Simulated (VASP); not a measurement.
A run of VASP 6.6.1 is set up as follows.

File INCAR:

```
  PREC = Accurate
  ENCUT = 500
  EDIFF = 1E-6
  ISMEAR = 0
  SIGMA = 0.2
  LREAL = False
  LASPH = True
  NELM = 120
  ALGO = Normal
  ISIF = 2
  LWAVE = False
  LCHARG = False
  GGA = PE
  NBANDS = 45
  GGA_COMPAT = False
```

File KPOINTS:

```
Automatic mesh
0
Gamma
  3 3 3
```

POSCAR

```
Ga4BAs3
1.0
    5.2113173074      0.0000000000      0.0000000000
    0.0000000000      5.2113173074      0.0000000000
    0.0000000000      0.0000000000      5.2113173074
Ga B As
4 1 3
Direct
    0.5000000000      0.5000000000      0.5000000000
    0.0000000000      0.5000000000      0.5000000000
    0.5000000000      0.0000000000      0.5000000000
    0.5000000000      0.5000000000      0.0000000000
    0.0000000000      0.0000000000      0.0000000000
    0.5000000000      0.0000000000      0.0000000000
    0.0000000000      0.5000000000      0.0000000000
    0.0000000000      0.0000000000      0.5000000000
```

Potentials or basis: VASP PAW PBE potentials, release 64 (Ga_d, B, As).

Launch:

```console
$ cat potpaw_PBE.64/Ga_d/POTCAR potpaw_PBE.64/B/POTCAR potpaw_PBE.64/As/POTCAR > POTCAR
$ mpirun -np 1 vasp_std > vasp.out
```

(1) Predict the pressure.

(2) Predict the band gap on the k mesh.

Results:

(1) -0.1 GPa.

(2) zero (bands 35 and 36 overlap by 2.84 eV).

Caveat: the k points lie up to 0.40 Å⁻¹ apart, too coarse for converged energies and pressures of a metal.

Time and hardware: the PBE single point behind this (8 atoms in its input) took 35 s of wall time on one MPI rank of Intel Xeon 8481C. The host was shared with other jobs, which can slow a run.
